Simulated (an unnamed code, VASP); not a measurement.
# SiB in VASP and in the unnamed code

```
CELL_PARAMETERS angstrom
2.38293 0.00000 0.00000
0.00000 2.38293 0.00000
0.00000 0.00000 4.17724
ATOMIC_POSITIONS crystal
Si 0.50000 0.50000 0.61033
B 0.50000 0.50000 0.11076
```

Alike in both runs: functional PBE; k mesh 8 × 8 × 4; occupations gaussian, width 0.2 eV; no spin polarisation.

The unnamed code relaxed the structure, and its values are those at the end. VASP's run is a single point on that final structure, the one shown.

```csv
,VASP,unnamed code
version,VASP 6.6.1,unnamed code
potentials or method,"VASP PAW PBE potentials, release 64 (Si, B)","scalar-relativistic, plane waves, PAW"
plane-wave cutoff (eV),500,420
valence electrons in the cell,7,7
```

|  | VASP | unnamed code | unnamed code less VASP |
| --- | --- | --- | --- |
| gap on the k mesh at the Fermi level (eV) | none | none | - |
| pressure (GPa) | 0.1 | 0.1 | +0.08 |
| rms of the force components (eV/Å) | 0.016 | 0.016 | 0.0000 |

A gap of «none» marks a metal or a gap that the smearing closes.

The k mesh is coarse, so the values compare programs but aren't converged.

Time and hardware:

|  | VASP | unnamed code |
| --- | --- | --- |
| wall time | not given | 9.7 s |
| run on | 1 core | 1 thread |
| processor | Intel Xeon 8259CL | Intel Xeon Platinum 8375C (Ice Lake) |
| launch command | `mpirun -np 1 vasp_std > vasp.out` | `dft run input.yaml --threads 1 --pin off --max-ram 2560MiB --backend cpu --events-out ev --progress --plain --runs-dir out` |

Each run was timed once on a host shared with other jobs, which can slow it. The unnamed code's time covers its whole relaxation, of 8 steps. The unnamed code was a development build.
